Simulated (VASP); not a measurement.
AlCu6, 7 atoms in the cell. The structure is tetragonal, space group I4/mmm (No. 139). Conventional cell: a = 6.157 Å, b = 6.157 Å, c = 4.798 Å, α = 90.00°, β = 90.00°, γ = 90.00°. Al (site symmetry 4/mmm) has 20 Cu at 2.60 to 3.30 Å within 3.4 Å. Cu (site symmetry m2m) has 8 Cu at 2.49 to 2.54 Å and 3 Al at 2.60 to 2.97 Å within 3.3 Å. Cu (site symmetry -4m2) has 10 Cu at 2.40 to 2.52 Å and 4 Al at 3.30 Å within 3.4 Å. The cell was generated, and may not be a known phase.

```yaml
Program: VASP 6.6.1
Task: single point
Functional: PBE
Potentials_or_basis: VASP PAW PBE potentials, release 64 (Al, Cu)
Cutoff: 600 eV
k_mesh: 4 × 4 × 4
Occupations: gaussian, width 0.2 eV
Spin: no spin polarisation
Dipole_correction: no
Further_INCAR_settings: ALGO = Normal; EDIFF = 1e-06; NBANDS = 44
```

Potentials or basis: VASP PAW PBE potentials, release 64 (Al, Cu).

Command:

```bash
$ cat potpaw_PBE.64/Al/POTCAR potpaw_PBE.64/Cu/POTCAR > POTCAR
$ mpirun -np 1 vasp_std > vasp.out
```

Hardware: 1 thread of Intel Xeon 8481C (shared host).

Task: How long does it take, and how much memory?

Result: Wall time 64 s on 1 thread of Intel Xeon 8481C (shared host), peak memory 0.26 GiB. Counts: scf iterations 16, k points 13.
